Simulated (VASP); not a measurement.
# AgCl (P6_3mc) in VASP: single point with HSE06

Aim: the single point of AgCl with HSE06.

Everything below comes from runs of VASP 6.6.1. Logs are shortened: lines on timing, memory, paths and dates and some standing lists are left out, and cuts for length are marked.

**1. The cell of the first run**

Symmetry: P6_3mc, No. 186, hexagonal system. The conventional cell has a = 4.520 Å, b = 4.520 Å, c = 6.053 Å, α = 90.00°, β = 90.00°, γ = 120.00°. Within 3.4 Å of Ag (site symmetry 3m) lie 5 Cl at 2.61 to 3.19 Å. Within 3.4 Å of Cl (site symmetry 3m) lie 5 Ag at 2.61 to 3.19 Å.

**2. Single point, HSE06 (uniaxial z strain +5.8%)**

Contents of POSCAR:

```
AgCl
1.0
    4.5197411041      0.0000000000      0.0000000000
   -2.2598705520      3.9142106147      0.0000000000
    0.0000000000      0.0000000000      6.0526852290
Ag Cl
2 2
Direct
    0.3333333333      0.6666666667     -0.0486826854
    0.6666666667      0.3333333333      0.4513173146
    0.3333333333      0.6666666667      0.4236826854
    0.6666666667      0.3333333333      0.9236826854
```

Contents of INCAR.step1:

```
PREC     = Accurate       # precision mode
ENCUT    = 520            # plane-wave cutoff, eV
EDIFF    = 1E-5           # SCF threshold, eV
ISMEAR   = 0              # smearing method
SIGMA    = 0.01           # smearing width, eV
LREAL    = F              # projectors in reciprocal space
LASPH    = T              # aspherical terms in the spheres
NELM     = 60             # most SCF steps
ALGO     = Normal         # electronic algorithm
ISIF     = 2              # what is computed and relaxed
LWAVE    = T              # write WAVECAR
LCHARG   = F              # write CHGCAR
NBANDS   = 26             # bands
GGA      = PE             # functional
KPAR     = 4
```

Contents of INCAR.step2:

```
PREC     = Accurate       # precision mode
ENCUT    = 520            # plane-wave cutoff, eV
EDIFF    = 1E-7           # SCF threshold, eV
ISMEAR   = 0              # smearing method
SIGMA    = 0.01           # smearing width, eV
LREAL    = F              # projectors in reciprocal space
LASPH    = T              # aspherical terms in the spheres
NELM     = 60             # most SCF steps
ALGO     = Normal         # electronic algorithm
ISIF     = 2              # what is computed and relaxed
LWAVE    = F              # write WAVECAR
LCHARG   = F              # write CHGCAR
GGA      = PE             # functional
LHFCALC  = T              # exact exchange
HFSCREEN = 0.2079         # screening, 1/A
PRECFOCK = Normal       
NBANDS   = 26             # bands
ISTART   = 1            
KPAR     = 4
```

Contents of KPOINTS:

```
regular mesh
0
Gamma
  6 6 4
```

Potentials or basis: VASP PAW PBE potentials, release 64 (Ag, Cl).

The run is started by

```
$ cat potpaw_PBE.64/Ag/POTCAR potpaw_PBE.64/Cl/POTCAR > POTCAR
$ cp INCAR.step1 INCAR
$ mpirun -np 4 vasp_std > vasp.out
$ cp INCAR.step2 INCAR
$ mpirun -np 4 vasp_std > vasp.out
```

OUTCAR:

```text
PREC = Accurate
   ENCUT = 520
   EDIFF = 1E-7
   ISMEAR = 0
   LREAL = F
   LASPH = T
   NELM = 60
   ISIF = 2
   GGA = PE
   LHFCALC = T
   HFSCREEN = 0.2079
   PRECFOCK = Normal
   ISTART = 1

 ion  position               nearest neighbor table
   1  0.333  0.667  0.951-   4 2.61   4 2.61   4 2.61   3 2.86
   2  0.667  0.333  0.451-   3 2.61   3 2.61   3 2.61   4 2.86
   3  0.333  0.667  0.424-   2 2.61   2 2.61   2 2.61   1 2.86
   4  0.667  0.333  0.924-   1 2.61   1 2.61   1 2.61   2 2.86

  LATTYP: Found a hexagonal cell.
 ALAT       =     4.5197411041
 C/A-ratio  =     1.3391663570

  Lattice vectors:

 A1 = (   4.5197411041,   0.0000000000,   0.0000000000)
 A2 = (  -2.2598705520,   3.9142106147,   0.0000000000)
 A3 = (   0.0000000000,   0.0000000000,   6.0526852290)

Analysis of symmetry for initial positions (statically):
=====================================================================
 Subroutine PRICEL returns:
 Original cell was already a primitive cell.

 Routine SETGRP: Setting up the symmetry group for a
 hexagonal supercell.

 Subroutine GETGRP returns: Found 12 space group operations
 (whereof  6 operations were pure point group operations)
 out of a pool of 24 trial point group operations.

The static configuration has the point symmetry C_3v.
 The point group associated with its full space group is C_6v.

Analysis of symmetry for dynamics (positions and initial velocities):
=====================================================================
 Subroutine PRICEL returns:
 Original cell was already a primitive cell.

 Routine SETGRP: Setting up the symmetry group for a
 hexagonal supercell.

 Subroutine GETGRP returns: Found 12 space group operations
 (whereof  6 operations were pure point group operations)
 out of a pool of 24 trial point group operations.

The dynamic configuration has the point symmetry C_3v.
 The point group associated with its full space group is C_6v.

 Subroutine INISYM returns: Found 12 space group operations
 (whereof  6 operations are pure point group operations),
 and found     1 'primitive' translations

----------------------------------------------------------------------------------------

                                     Primitive cell

  volume of cell :     107.0794

  direct lattice vectors                    reciprocal lattice vectors
     4.519741104  0.000000000  0.000000000     0.221251611  0.127739677  0.000000000
    -2.259870552  3.914210615  0.000000000     0.000000000  0.255479354  0.000000000
     0.000000000  0.000000000  6.052685229     0.000000000  0.000000000  0.165215927

  length of vectors
     4.519741104  4.519741104  6.052685229     0.255479354  0.255479354  0.165215927

  position of ions in fractional coordinates (direct lattice)
     0.333333333  0.666666667  0.951317315
     0.666666667  0.333333333  0.451317315
     0.333333333  0.666666667  0.423682685
     0.666666667  0.333333333  0.923682685

  ion indices of the primitive-cell ions
   primitive index   ion index
                 1           1
                 2           2
                 3           3
                 4           4

----------------------------------------------------------------------------------------

 KPOINTS: regular mesh

Automatic generation of k-mesh.
 Grid dimensions read from file:
 generate k-points for:    6    6    4

 Generating k-lattice:

  Cartesian coordinates                     Fractional coordinates (reciprocal lattice)
     0.036875268  0.021289946  0.000000000     0.166666667 -0.000000000  0.000000000
     0.000000000  0.042579892  0.000000000     0.000000000  0.166666667  0.000000000
     0.000000000  0.000000000  0.041303982     0.000000000  0.000000000  0.250000000

  Length of vectors
     0.042579892  0.042579892  0.041303982

  Shift w.r.t. Gamma in fractional coordinates (k-lattice)
     0.000000000  0.000000000  0.000000000

 Subroutine IBZKPT returns following result:
 ===========================================

 Found     21 irreducible k-points:

 Following reciprocal coordinates:
            Coordinates               Weight
  0.000000  0.000000  0.000000      1.000000
  0.166667  0.000000  0.000000      6.000000
  0.333333 -0.000000  0.000000      6.000000
  0.500000  0.000000  0.000000      3.000000
  0.166667  0.166667  0.000000      6.000000
  0.333333  0.166667  0.000000     12.000000
[... 13 lines left out ...]
  0.333333  0.166667  0.500000     12.000000
  0.333333  0.333333  0.500000      2.000000
   k-points           NKPTS =     21   k-points in BZ     NKDIM =    144   number of bands    NBANDS=     26
   number of dos      NEDOS =    301   number of ions     NIONS =      4
   total plane-waves  NPLWV =  62208
   dimension x,y,z NGX =    36 NGY =   36 NGZ =   48
   dimension x,y,z NGXF=    72 NGYF=   72 NGZF=   96
   ions per type =               2   2
   NGX,Y,Z   is equivalent  to a cutoff of  13.24, 13.24, 13.18 a.u.
   NGXF,Y,Z  is equivalent  to a cutoff of  26.48, 26.48, 26.37 a.u.
 SYSTEM =  unknown system
   PREC   = accura    normal or accurate (medium, high low for compatibility)
   ISTART =      1    job   : 0-new  1-cont  2-samecut
   ICHARG =      0    charge: 1-file 2-atom 10-const
   ISPIN  =      1    spin polarized calculation?
   LNONCOLLINEAR =      F non collinear calculations
   LSORBIT =      F    spin-orbit coupling
   LASPH  =      T    aspherical Exc in radial PAW
   ENCUT  =  520.0 eV  38.22 Ry    6.18 a.u.   8.40  8.40 11.25*2*pi/ulx,y,z
   NELM   =     60;   NELMIN=  2; NELMDL=  0     # of ELM steps
   EDIFF  = 0.1E-06   stopping-criterion for ELM
   LREAL  =      F    real-space projection
   EDIFFG = 0.1E-05   stopping-criterion for IOM
   NSW    =      0    number of steps for IOM
   IBRION =     -1    ionic relax: 0-MD 1-quasi-New 2-CG
   NFREE  =      0    steps in history (QN), initial steepest desc. (CG)
   ISIF   =      2    stress and relaxation
   ISYM   =      3    0-nonsym 1-usesym 2-fastsym
   POTIM  = 0.5000    time-step for ionic-motion
   TEBEG  =    0.0;   TEEND  =   0.0 temperature during run
   PSTRESS=    0.0 pullay stress
   NELECT =      36.0000    total number of electrons
   NUPDOWN=      -1.0000    fix difference up-down
   EMIN   =  10.00;   EMAX   =-10.00  energy-range for DOS
   EFERMI =   0.00;   METHOD = LEGACY
   ISMEAR =     0;   SIGMA  =   0.01  broadening in eV -4-tet -1-fermi 0-gaus
   EFERMI_NEDOS =   21; number of points for ismear=-14 and -15
   IALGO  =     38    algorithm
   IMIX   =      1    mixing-type and parameters
     AMIX     =   0.40;   BMIX     =  1.00
     AMIX_MAG =   1.60;   BMIX_MAG =  1.00
  volume/ion in A,a.u.               =      26.77       180.65
  Fermi-wavevector in a.u.,A,eV,Ry     =   1.138345  2.151159 17.630813  1.295828
  Thomas-Fermi vector in A             =   2.275049
   LORBIT       =      0    0 simple, 1 ext, 2 COOP (PROOUT), +10 PAW based schemes
   GGA     = PE    functional components
   LHFCALC =     T    Hartree Fock is set to
   PRECFOCK=normal    Normal, Fast or Accurate (Low or Medium for compatibility)
   ENCUT4O =  -1.0   cutoff for four orbital integrals eV
   NKREDX  =     1    reduce k-point grid by
   NKREDY  =     1    reduce k-point grid by
   NKREDZ  =     1    reduce k-point grid by
   AEXX    =    0.2500 exact exchange contribution
   HFSCREEN=    0.2079 screening length (either q_TF or 0.3 A-1)
   HFSCREENC=   0.2079 screening length for correlation (either q_TF or 0.3 A-1)
   ENCUTFOCK=  -1.0 apply spherical cutoff to Coloumb kernel
   IVDW    =     0    specifies the selected vdW correction
   LEPSILON=     F    determine dielectric tensor
   LRPA    =     F    only Hartree local field effects (RPA)
 non-spin polarized calculation
 Gauss-broadening in eV      SIGMA  =   0.01
  energy-cutoff  :      520.00
  volume of cell :      107.08
 maximum number of plane-waves:      2909
 NGX is ok and might be reduce to    36

 number of electron      35.9999990 magnetization

 Free energy of the ion-electron system (eV)
  ---------------------------------------------------
  ext. energy  EPLUGINS =         0.00000000
  ---------------------------------------------------
  free energy    TOTEN  =       -13.32605162 eV

  energy without entropy =      -13.32605162  energy(sigma->0) =      -13.32605162

 E-fermi :   0.6871     XC(G=0):  -7.0997

 val. band max:        0.6184034023   @ k =   0.0000   0.0000   0.0000
 cond. band min:       3.4116274712   @ k =   0.0000   0.0000   0.0000
 fundamental gap:      2.7932240689
 Fermi energy:         0.6870850457

 k-point     1 :       0.0000    0.0000    0.0000
  band No.  band energies     occupation
      1     -15.0899      2.00000
      2     -14.7825      2.00000
      3      -3.6618      2.00000
      4      -3.6618      2.00000
      5      -3.5356      2.00000
      6      -3.5356      2.00000
[... 18 lines left out ...]
     25      10.6685      0.00000
     26      12.7395      0.00000

 k-point     2 :       0.1667    0.0000    0.0000
  band No.  band energies     occupation
      1     -15.0490      2.00000
      2     -14.7771      2.00000
      3      -3.6423      2.00000
      4      -3.5664      2.00000
      5      -3.5285      2.00000
      6      -3.4023      2.00000
[... 18 lines left out ...]
     25      11.1427      0.00000
     26      11.9392      0.00000

 k-point     3 :       0.3333   -0.0000    0.0000
  band No.  band energies     occupation
      1     -14.9556      2.00000
      2     -14.7772      2.00000
      3      -3.5951      2.00000
      4      -3.4193      2.00000
      5      -3.3277      2.00000
      6      -3.0902      2.00000
[... 485 lines left out ...]
 k-point    20 :       0.3333    0.1667    0.5000
  band No.  band energies     occupation
      1     -14.8315      2.00000
      2     -14.8315      2.00000
      3      -3.6114      2.00000
      4      -3.6114      2.00000
      5      -3.1588      2.00000
      6      -3.1588      2.00000
[... 18 lines left out ...]
     25      11.5193      0.00000
     26      11.5193      0.00000

 k-point    21 :       0.3333    0.3333    0.5000
  band No.  band energies     occupation
      1     -14.8193      2.00000
      2     -14.8193      2.00000
      3      -3.5672      2.00000
      4      -3.5672      2.00000
      5      -3.1458      2.00000
      6      -3.1458      2.00000
[... 18 lines left out ...]
     25      11.7155      0.00000
     26      11.7155      0.00000

------------------------ aborting loop because EDIFF is reached ----------------------------------------

  FORCE on cell =-STRESS in cart. coord.  units (eV):
  Direction    XX          YY          ZZ          XY          YZ          ZX
  --------------------------------------------------------------------------------------
  -------------------------------------------------------------------------------------
  Total       -0.3959548     -0.3959548     -0.2223497     -0.0000000      0.0000000      0.0000000
  in kB       -5.9244820     -5.9244820     -3.3269120     -0.0000000      0.0000000      0.0000000
  external PRESSURE =      -5.0586254 kB  Pullay stress =       0.0000000 kB

 VOLUME and BASIS-vectors are now :
 -----------------------------------------------------------------------------
  energy-cutoff  :      520.00
  volume of cell :      107.08
      direct lattice vectors                 reciprocal lattice vectors
     4.519741104  0.000000000  0.000000000     0.221251611  0.127739677  0.000000000
    -2.259870552  3.914210615  0.000000000     0.000000000  0.255479354  0.000000000
     0.000000000  0.000000000  6.052685229     0.000000000  0.000000000  0.165215927

 POSITION                                       TOTAL-FORCE (eV/Angst)
 -----------------------------------------------------------------------------------
     -0.00000      2.60947      5.75802        -0.000000     -0.000000      0.012359
      2.25987      1.30474      2.73168         0.000000      0.000000      0.012359
     -0.00000      2.60947      2.56442        -0.000000      0.000000     -0.012359
      2.25987      1.30474      5.59076         0.000000     -0.000000     -0.012359
 -----------------------------------------------------------------------------------
    total drift:                                0.000000     -0.000000      0.000660

  FREE ENERGIE OF THE ION-ELECTRON SYSTEM (eV)
  ---------------------------------------------------
  free  energy   TOTEN  =       -13.3260516182 eV

  energy  without entropy=      -13.3260516182  energy(sigma->0) =      -13.32605162
```

It took 2 h on 4 MPI ranks of Intel Xeon Platinum 8488C (Sapphire Rapids), shared host; peak memory 0.42 GiB.

Results:

```
Free energy            : -13.3261 eV
Pressure               : -0.5 GPa
Largest force          : 0.012 eV/Å
Band gap on the k mesh : 2.79 eV
```

Forces in eV/Å, atoms in the order of the input:
```
Ag   0.000  0.000  0.012
Ag   0.000  0.000  0.012
Cl   0.000  0.000 -0.012
Cl   0.000  0.000 -0.012
```

Stress tensor (GPa, compression positive):
```
-0.59  0.00  0.00
 0.00 -0.59  0.00
 0.00  0.00 -0.33
```

Levels at points of the mesh, in eV from the valence-band top:
```tsv
k point	band 16	band 17	band 18	band 19	band 20	band 21
(0.00, 0.00, 0.00)	-0.31	0.00	0.00	2.79	4.69	9.10
(0.50, 0.00, 0.00)	-1.51	-1.16	-1.07	5.55	6.09	7.56
(0.00, 0.00, 0.50)	-0.13	-0.13	-0.13	4.57	4.57	9.03
(0.50, 0.00, 0.50)	-1.24	-0.41	-0.41	6.17	6.17	7.71
```

Caveat: the cell differs from its parent crystal (uniaxial z strain +5.8%); the structure was generated, so it needn't be the stable form of AgCl; the PAW data sets were made with another functional, which shifts forces and pressure a little.
